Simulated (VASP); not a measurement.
# SiSn6O16 (a cell with a defect) in VASP: notebook

Runs on SiSn6O16 (a cell with a defect). Level: PBE. Tasks: single point.

All numbers are computed with VASP 6.6.1; they aren't measurements. Logs are shortened: lines on timing, memory, paths and dates and some standing lists are left out, and cuts for length are marked.

### 1 The cell of the first run

The cell holds a defect, 23 atoms: a = 6.827 Å, b = 6.827 Å, c = 6.476 Å, α = 90.00°, β = 90.00°, γ = 90.00°.

### 2 Single point, PBE

File INCAR:

```
SYSTEM = SiSn6O16
PREC     = Accurate       ! precision mode
ENCUT    = 520            ! plane-wave cutoff, eV
EDIFF    = 1E-6           ! SCF threshold, eV
ISMEAR   = -1             ! smearing method
SIGMA    = 0.01           ! smearing width, eV
LREAL    = .FALSE.        ! projectors in reciprocal space
LASPH    = .TRUE.         ! aspherical terms in the spheres
NELM     = 120            ! most SCF steps
ALGO     = Normal         ! electronic algorithm
ISIF     = 2              ! what is computed and relaxed
LWAVE    = .FALSE.        ! write WAVECAR
LCHARG   = .FALSE.        ! write CHGCAR
GGA      = PE             ! functional
NBANDS   = 109            ! bands
NELECT   = 188.0        
GGA_COMPAT= .FALSE.
```

File KPOINTS:

```
Automatic mesh
0
G
  1 1 1
  0 0 0
```

File POSCAR:

```
SiSn6O16
1.0
    4.8274600300      4.8274600300      0.0000000000
   -4.8274600300      4.8274600300      0.0000000000
    0.0000000000      0.0000000000      6.4759066800
Sn Si O
6 1 16
Direct
   -0.0015571336      0.5127659234      0.2365041801
    0.4945848304     -0.0418169180      0.2576670855
   -0.0216274188     -0.0062891251      0.0011254023
    0.0911192423      0.5412741864      0.7544863201
    0.4554629114      0.0069956043      0.7418136544
   -0.0217555400      0.0417041257      0.5016270556
    0.4709627808      0.4211554290      0.4321078327
   -0.0074561985      0.8254778859      0.2668813937
    0.5313408053      0.2611823800      0.2555761041
   -0.0497924371      0.2018550115      0.2329976441
    0.5366054786      0.6372654524      0.3271257763
    0.2874544774     -0.0075998558      0.0213614876
    0.8559172887      0.5808411634     -0.0258728250
    0.2237929456      0.4930131964      0.0313015629
    0.6697045610     -0.0271333163     -0.0091923808
   -0.0073278701      0.8401438800      0.7345484169
    0.5114744575      0.3087659951      0.6678996801
    0.0325412327      0.2092900809      0.7671029318
    0.3661587023      0.7241401230      0.7120077895
    0.2799111731      0.0272718985      0.4717779534
    0.8786241571      0.4909753753      0.5197346358
    0.2313738473      0.4459239407      0.4611782022
    0.6803208063     -0.0278304738      0.5134873253
```

Potentials or basis: VASP PAW PBE potentials, release 64 (Sn_d, Si, O).

Command:

```console
$ cat potpaw_PBE.64/Sn_d/POTCAR potpaw_PBE.64/Si/POTCAR potpaw_PBE.64/O/POTCAR > POTCAR
$ mpirun -np 1 vasp_gam > vasp.out
```

OUTCAR:

```text
SYSTEM = SiSn6O16
   PREC = Accurate
   ENCUT = 520
   EDIFF = 1E-6
   ISMEAR = -1
   LREAL = .FALSE.
   LASPH = .TRUE.
   NELM = 120
   ISIF = 2
   GGA = PE
   NELECT = 188.0

 ion  position               nearest neighbor table
   1  0.998  0.513  0.237-  13 2.01  21 2.01  14 2.04   8 2.14  10 2.15  22 2.20   4 3.19   4 3.42
                             3 3.62   6 3.65
   2  0.495  0.958  0.258-  20 2.07   9 2.08  23 2.09  12 2.10  15 2.10  11 2.25   5 3.16   7 3.36
                             5 3.37   6 3.70   3 3.71
   3  0.978  0.994  0.001-  16 2.02   8 2.07  10 2.08  15 2.11  12 2.11  18 2.14   6 3.25   6 3.26
                             4 3.56   1 3.62   5 3.67   2 3.71
   4  0.091  0.541  0.754-  14 2.04  21 2.13  16 2.15  13 2.16  22 2.22  19 2.27  18 2.30   1 3.19
                             1 3.42   7 3.43   3 3.56
   5  0.455  0.007  0.742-  19 2.03  20 2.12  23 2.14  12 2.15  17 2.15  15 2.19   2 3.16   2 3.37
                             6 3.62   3 3.67
   6  0.978  0.042  0.502-  16 2.04  10 2.06  20 2.07  23 2.09  18 2.10   8 2.12   3 3.25   3 3.26
                             5 3.62   1 3.65   2 3.70
   7  0.471  0.421  0.432-   9 1.63  22 1.66  11 1.69  17 1.73   2 3.36   4 3.43
   8  0.993  0.825  0.267-   3 2.07   6 2.12   1 2.14
   9  0.531  0.261  0.256-   7 1.63   2 2.08
  10  0.950  0.202  0.233-   6 2.06   3 2.08   1 2.15
  11  0.537  0.637  0.327-   7 1.69   2 2.25
  12  0.287  0.992  0.021-   2 2.10   3 2.11   5 2.15
  13  0.856  0.581  0.974-   1 2.01   4 2.16
  14  0.224  0.493  0.031-   4 2.04   1 2.04
  15  0.670  0.973  0.991-   2 2.10   3 2.11   5 2.19
  16  0.993  0.840  0.735-   3 2.02   6 2.04   4 2.15
  17  0.511  0.309  0.668-   7 1.73   5 2.15
  18  0.033  0.209  0.767-   6 2.10   3 2.14   4 2.30
  19  0.366  0.724  0.712-   5 2.03   4 2.27
  20  0.280  0.027  0.472-   6 2.07   2 2.07   5 2.12
  21  0.879  0.491  0.520-   1 2.01   4 2.13
  22  0.231  0.446  0.461-   7 1.66   1 2.20   4 2.22
  23  0.680  0.972  0.513-   2 2.09   6 2.09   5 2.14

  LATTYP: Found a simple tetragonal cell.
 ALAT       =     6.8270594462
 C/A-ratio  =     0.9485645659

  Lattice vectors:

 A1 = (   4.8274600300,   4.8274600300,   0.0000000000)
 A2 = (  -4.8274600300,   4.8274600300,   0.0000000000)
 A3 = (   0.0000000000,   0.0000000000,   6.4759066800)

Analysis of symmetry for initial positions (statically):
=====================================================================
 Subroutine PRICEL returns:
 Original cell was already a primitive cell.

 Routine SETGRP: Setting up the symmetry group for a
 simple tetragonal supercell.

 Subroutine GETGRP returns: Found  1 space group operations
 (whereof  1 operations were pure point group operations)
 out of a pool of 16 trial point group operations.

The static configuration has the point symmetry C_1 .

Analysis of symmetry for dynamics (positions and initial velocities):
=====================================================================
 Subroutine PRICEL returns:
 Original cell was already a primitive cell.

 Routine SETGRP: Setting up the symmetry group for a
 simple tetragonal supercell.

 Subroutine GETGRP returns: Found  1 space group operations
 (whereof  1 operations were pure point group operations)
 out of a pool of 16 trial point group operations.

The dynamic configuration has the point symmetry C_1 .

 Subroutine INISYM returns: Found  1 space group operations
 (whereof  1 operations are pure point group operations),
 and found     1 'primitive' translations

----------------------------------------------------------------------------------------

                                     Primitive cell

  volume of cell :     301.8339

  direct lattice vectors                    reciprocal lattice vectors
     4.827460030  4.827460030  0.000000000     0.103574136  0.103574136  0.000000000
    -4.827460030  4.827460030  0.000000000    -0.103574136  0.103574136  0.000000000
     0.000000000  0.000000000  6.475906680     0.000000000  0.000000000  0.154418532

  length of vectors
     6.827059446  6.827059446  6.475906680     0.146475947  0.146475947  0.154418532

  position of ions in fractional coordinates (direct lattice)
     0.998442866  0.512765923  0.236504180
     0.494584830  0.958183082  0.257667086
     0.978372581  0.993710875  0.001125402
     0.091119242  0.541274186  0.754486320
     0.455462911  0.006995604  0.741813654
     0.978244460  0.041704126  0.501627056
[... 15 lines left out ...]
     0.231373847  0.445923941  0.461178202
     0.680320806  0.972169526  0.513487325

  ion indices of the primitive-cell ions
   primitive index   ion index
                 1           1
                 2           2
                 3           3
                 4           4
                 5           5
                 6           6
[... 15 lines left out ...]
                22          22
                23          23

----------------------------------------------------------------------------------------

 KPOINTS: Automatic mesh

Automatic generation of k-mesh.
 Grid dimensions read from file:
 generate k-points for:    1    1    1

 Generating k-lattice:

  Cartesian coordinates                     Fractional coordinates (reciprocal lattice)
     0.103574136  0.103574136  0.000000000     1.000000000  0.000000000  0.000000000
    -0.103574136  0.103574136  0.000000000     0.000000000  1.000000000  0.000000000
     0.000000000  0.000000000  0.154418532     0.000000000  0.000000000  1.000000000

  Length of vectors
     0.146475947  0.146475947  0.154418532

  Shift w.r.t. Gamma in fractional coordinates (k-lattice)
     0.000000000  0.000000000  0.000000000

 Subroutine IBZKPT returns following result:
 ===========================================

 Found      1 irreducible k-points:

 Following reciprocal coordinates:
            Coordinates               Weight
  0.000000  0.000000  0.000000      1.000000
   k-points           NKPTS =      1   k-points in BZ     NKDIM =      1   number of bands    NBANDS=    109
   number of dos      NEDOS =    301   number of ions     NIONS =     23
   total plane-waves  NPLWV = 139968
   dimension x,y,z NGX =    54 NGY =   54 NGZ =   48
   dimension x,y,z NGXF=   108 NGYF=  108 NGZF=   96
   ions per type =               6   1  16
   NGX,Y,Z   is equivalent  to a cutoff of  13.15, 13.15, 12.32 a.u.
   NGXF,Y,Z  is equivalent  to a cutoff of  26.30, 26.30, 24.64 a.u.
 SYSTEM =  SiSn6O16
   PREC   = accura    normal or accurate (medium, high low for compatibility)
   ISTART =      0    job   : 0-new  1-cont  2-samecut
   ICHARG =      2    charge: 1-file 2-atom 10-const
   ISPIN  =      1    spin polarized calculation?
   LNONCOLLINEAR =      F non collinear calculations
   LSORBIT =      F    spin-orbit coupling
   LASPH  =      T    aspherical Exc in radial PAW
   ENCUT  =  520.0 eV  38.22 Ry    6.18 a.u.  12.69 12.69 12.04*2*pi/ulx,y,z
   NELM   =    120;   NELMIN=  2; NELMDL= -5     # of ELM steps
   EDIFF  = 0.1E-05   stopping-criterion for ELM
   LREAL  =      F    real-space projection
   EDIFFG = 0.1E-04   stopping-criterion for IOM
   NSW    =      0    number of steps for IOM
   IBRION =     -1    ionic relax: 0-MD 1-quasi-New 2-CG
   NFREE  =      0    steps in history (QN), initial steepest desc. (CG)
   ISIF   =      2    stress and relaxation
   ISYM   =      2    0-nonsym 1-usesym 2-fastsym
   POTIM  = 0.5000    time-step for ionic-motion
   TEBEG  =    0.0;   TEEND  =   0.0 temperature during run
   PSTRESS=    0.0 pullay stress
   NELECT =     188.0000    total number of electrons
   NUPDOWN=      -1.0000    fix difference up-down
   EMIN   =  10.00;   EMAX   =-10.00  energy-range for DOS
   EFERMI =   0.00;   METHOD = LEGACY
   ISMEAR =    -1;   SIGMA  =   0.01  broadening in eV -4-tet -1-fermi 0-gaus
   EFERMI_NEDOS =   21; number of points for ismear=-14 and -15
   IALGO  =     38    algorithm
   IMIX   =      4    mixing-type and parameters
     AMIX     =   0.40;   BMIX     =  1.00
     AMIX_MAG =   1.60;   BMIX_MAG =  1.00
  volume/ion in A,a.u.               =      13.12        88.56
  Fermi-wavevector in a.u.,A,eV,Ry     =   1.398100  2.642025 26.595072  1.954683
  Thomas-Fermi vector in A             =   2.521291
   LORBIT       =      0    0 simple, 1 ext, 2 COOP (PROOUT), +10 PAW based schemes
   GGA     = PE    functional components
   LHFCALC =     F    Hartree Fock is set to
   AEXX    =    0.0000 exact exchange contribution
   IVDW    =     0    specifies the selected vdW correction
   LEPSILON=     F    determine dielectric tensor
   LRPA    =     F    only Hartree local field effects (RPA)
 non-spin polarized calculation
  energy-cutoff  :      520.00
  volume of cell :      301.83
 maximum number of plane-waves:      4061
 NGX is ok and might be reduce to    50
   NGX = 25   NGY = 25   NGZ = 25

 number of electron     188.0000003 magnetization

 Free energy of the ion-electron system (eV)
  ---------------------------------------------------
  ext. energy  EPLUGINS =         0.00000000
  ---------------------------------------------------
  free energy    TOTEN  =      -116.80420009 eV

  energy without entropy =     -116.80419893  energy(sigma->0) =     -116.80419951

 E-fermi :   4.8883     XC(G=0): -10.5273

 val. band max:        4.7573325676   @ k =   0.0000   0.0000   0.0000
 cond. band min:       5.0191814834   @ k =   0.0000   0.0000   0.0000
 fundamental gap:      0.2618489157
 Fermi energy:         4.8882569778

 k-point     1 :       0.0000    0.0000    0.0000
  band No.  band energies     occupation
      1     -17.6126      2.00000
      2     -17.4477      2.00000
      3     -17.4261      2.00000
      4     -17.1907      2.00000
      5     -17.1352      2.00000
      6     -16.9416      2.00000
[... 98 lines left out ...]
    105      12.1505      0.00000
    106      12.4612      0.00000
 [bands above 106 left out]

------------------------ aborting loop because EDIFF is reached ----------------------------------------

  FORCE on cell =-STRESS in cart. coord.  units (eV):
  Direction    XX          YY          ZZ          XY          YZ          ZX
  --------------------------------------------------------------------------------------
  -------------------------------------------------------------------------------------
  Total       47.1950551     37.1285798     42.0590486      6.7366919      4.8028603     -4.0598661
  in kB      250.5181115    197.0838188    223.2554533     35.7593256     25.4942705    -21.5503508
  external PRESSURE =     223.6191279 kB  Pullay stress =       0.0000000 kB

 VOLUME and BASIS-vectors are now :
 -----------------------------------------------------------------------------
  energy-cutoff  :      520.00
  volume of cell :      301.83
      direct lattice vectors                 reciprocal lattice vectors
     4.827460030  4.827460030  0.000000000     0.103574136  0.103574136  0.000000000
    -4.827460030  4.827460030  0.000000000    -0.103574136  0.103574136  0.000000000
     0.000000000  0.000000000  6.475906680     0.000000000  0.000000000  0.154418532

 POSITION                                       TOTAL-FORCE (eV/Angst)
 -----------------------------------------------------------------------------------
      2.34459      7.29530      1.53158         0.036303      0.023869      0.017090
     -2.23800      7.01318      1.66863         0.068406     -0.034400     -0.021716
     -0.07404      9.52015      0.00729        -0.041809      0.085250     -0.034022
     -2.17310      3.05285      4.88598        -0.205388     -0.190069     -0.041890
      2.16496      2.23250      4.80392         0.055394      0.079422      0.012349
      4.52111      4.92376      3.24849         0.098056     -0.058745     -0.026982
[... 15 lines left out ...]
     -1.03573      3.26963      2.98655        -0.152876     -0.001581      0.076055
     -1.40889      7.97733      3.32530         0.053907      0.040840     -0.008750
 -----------------------------------------------------------------------------------
    total drift:                                0.000976     -0.000440     -0.000327

  FREE ENERGIE OF THE ION-ELECTRON SYSTEM (eV)
  ---------------------------------------------------
  free  energy   TOTEN  =      -116.8042000871 eV

  energy  without entropy=     -116.8041989255  energy(sigma->0) =     -116.80419951
```

Wall time 2.4 min (1 thread of Intel Xeon 8481C, shared host); peak memory 0.33 GiB.

Results:

```
Free energy   : -116.8042 eV
Largest force : 0.354 eV/Å
```

Forces on the atoms (eV/Å):
```
Sn   0.036  0.024  0.017
Sn   0.068 -0.034 -0.022
Sn  -0.042  0.085 -0.034
Sn  -0.205 -0.190 -0.042
Sn   0.055  0.079  0.012
Sn   0.098 -0.059 -0.027
Si   0.092  0.225  0.258
O    0.038 -0.012 -0.069
O   -0.069  0.011  0.145
O   -0.006  0.068  0.057
O   -0.050  0.006 -0.023
O   -0.018  0.057 -0.042
O   -0.027 -0.214 -0.016
O    0.070  0.009 -0.067
O   -0.013  0.071 -0.026
O    0.105 -0.081  0.022
O   -0.046  0.021 -0.159
O   -0.048 -0.045 -0.041
O    0.181  0.006 -0.037
O    0.058 -0.040  0.015
O   -0.178 -0.027  0.011
O   -0.153 -0.002  0.076
O    0.054  0.041 -0.009
```

Caveat: the k points lie up to 0.97 Å⁻¹ apart, too coarse for converged energies, forces and pressures; the cell carries a net charge on a neutralising background, which shifts energy and pressure; the cell is charged against a uniform background, so pressure and absolute levels hang on convention; spin-orbit coupling is left out, which moves the levels of the heavy elements.

### 3 Single point, PBE

File INCAR:

```
SYSTEM = SiSn6O16
PREC = Accurate
ENCUT = 520
EDIFF = 1E-6
ISMEAR = -1
SIGMA = 0.01
LREAL = .False.
LASPH = .True.
NELM = 120
ALGO = Normal
ISIF = 2
LWAVE = .False.
LCHARG = .True.
GGA = PE
LELF = .True.
LVHAR = .True.
NBANDS = 109
NELECT = 188.0
GGA_COMPAT = .False.
```

File KPOINTS:

```
regular mesh
0
Gamma
  1 1 1
  0 0 0
```

File POSCAR:

```
SiSn6O16
1.0
    4.8274600300      4.8274600300      0.0000000000
   -4.8274600300      4.8274600300      0.0000000000
    0.0000000000      0.0000000000      6.4759066800
Sn Si O
6 1 16
Direct
   -0.0461776998      0.5010492029      0.2409938989
    0.4806028399     -0.0107572097      0.2529863509
   -0.0394628850     -0.0841246737      0.0200637542
    0.2660666255      0.4610378928      0.7555652423
    0.4469783254     -0.0061752971      0.7505537433
   -0.0379420024      0.0970911198      0.5062105064
    0.3999663359      0.4878282752      0.2565276311
   -0.0229071809      0.8031966036      0.3098012524
    0.5236566402      0.2916895202      0.2285366472
   -0.0331485914      0.1750764366      0.1940492756
    0.5288059319      0.6827645345      0.2738377941
    0.2748967349     -0.0488323049      0.0209871770
    0.8819999489      0.6125164127     -0.0269261138
    0.2376478506      0.5078622060      0.0697659837
    0.6588646991     -0.0321038391     -0.0032329064
   -0.0196023373      0.8874887567      0.7194221953
    0.4914696311      0.2810569102      0.7810995819
    0.0773828261      0.2466550717      0.7709389969
    0.4099156674      0.7054447844      0.7091975266
    0.2770814241      0.0433317933      0.4789150235
    0.8446511156      0.3896236299      0.4917228054
    0.2300560736      0.4698453195      0.4354435818
    0.6607093544      0.0047797392      0.5087035936
```

Potentials or basis: VASP PAW PBE potentials, release 64 (Sn_d, Si, O).

Command:

```console
$ cat potpaw_PBE.64/Sn_d/POTCAR potpaw_PBE.64/Si/POTCAR potpaw_PBE.64/O/POTCAR > POTCAR
$ mpirun -np 1 vasp_gam > vasp.out
```

Wall time 79 s (1 thread of Intel Xeon 8481C, shared host); peak memory 0.33 GiB.

It converged, with:

```yaml
Free_energy: -118.5520 eV
Largest_force: 0.111 eV/Å
```

Forces on the atoms (eV/Å):
```
Sn   0.012 -0.016  0.005
Sn   0.018  0.013 -0.003
Sn  -0.010  0.030 -0.011
Sn  -0.065  0.002  0.001
Sn   0.002  0.017  0.010
Sn   0.021 -0.028 -0.013
Si   0.003  0.037 -0.105
O   -0.012  0.015  0.067
O    0.021  0.008  0.029
O   -0.014  0.029 -0.021
O    0.006  0.039 -0.019
O   -0.011 -0.029  0.003
O    0.007 -0.051 -0.091
O   -0.038  0.020  0.024
O    0.009  0.022 -0.018
O    0.065 -0.031 -0.015
O    0.025  0.039  0.049
O    0.009 -0.081  0.036
O    0.022  0.027 -0.015
O   -0.038 -0.017 -0.002
O   -0.037 -0.043  0.088
O   -0.012 -0.029 -0.005
O    0.017  0.028  0.007
```

Levels at points of the mesh, in eV from the Fermi level:
```
           k point  band 90  band 91  band 92  band 93  band 94  band 95  band 96  band 97  band 98  band 99
(0.00, 0.00, 0.00)    -0.97    -0.84    -0.81    -0.69    -0.29     0.82     3.39     3.66     4.10     4.36
```

Caveat: the k points lie up to 0.97 Å⁻¹ apart, too coarse for converged energies, forces and pressures; the cell carries a net charge on a neutralising background, which shifts energy and pressure; the cell is charged against a uniform background, so pressure and absolute levels hang on convention; spin-orbit coupling is left out, which moves the levels of the heavy elements.
